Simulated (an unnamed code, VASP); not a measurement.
One calculation of Ag, two programs

```
CELL_PARAMETERS angstrom
0.00000 1.99966 1.99966
1.99966 0.00000 1.99966
1.99966 1.99966 0.00000
ATOMIC_POSITIONS crystal
Ag 0.00000 0.00000 0.00000
```

Alike in both runs: task single point; functional LDA; k mesh 13 × 13 × 13; occupations fermi-dirac, width 0.2 eV; no spin polarisation.

```csv
,VASP,unnamed code
version,VASP 6.6.1,unnamed code
potentials or method,"VASP PAW LDA potentials, release 64 (Ag), cutoff 520 eV","plane waves (420 eV) with PAW, scalar-relativistic"
valence electrons in the cell,11,19
```

|  | VASP | unnamed code | unnamed code less VASP |
| --- | --- | --- | --- |
| pressure (GPa) | 0.3 | 0.2 | -0.15 |

LDA's correlation is that of Perdew and Zunger in VASP and of Perdew and Wang (1992) in the unnamed code. VASP's potentials hold 11 valence electrons a cell and the unnamed code's 19, so a difference there can come from the potentials and not from the codes.

How long it took:

|  | VASP | unnamed code |
| --- | --- | --- |
| wall time | not given | 0.61 s |
| run on | 1 core | 2 threads |
| processor | AMD EPYC 7R13 (Zen 3) | Intel Xeon 6975P-C (Granite Rapids) |
| launch command | `mpirun -np 1 vasp_std > vasp.out` | `dft run input.yaml --threads 2 --pin off --max-ram 5120MiB --backend cpu --events-out ev --progress --plain --runs-dir out` |

Each run was timed once on a host shared with other jobs, which can slow it. A time includes anything else that the run computed. The unnamed code was a development build. These times show the scale of the cost.
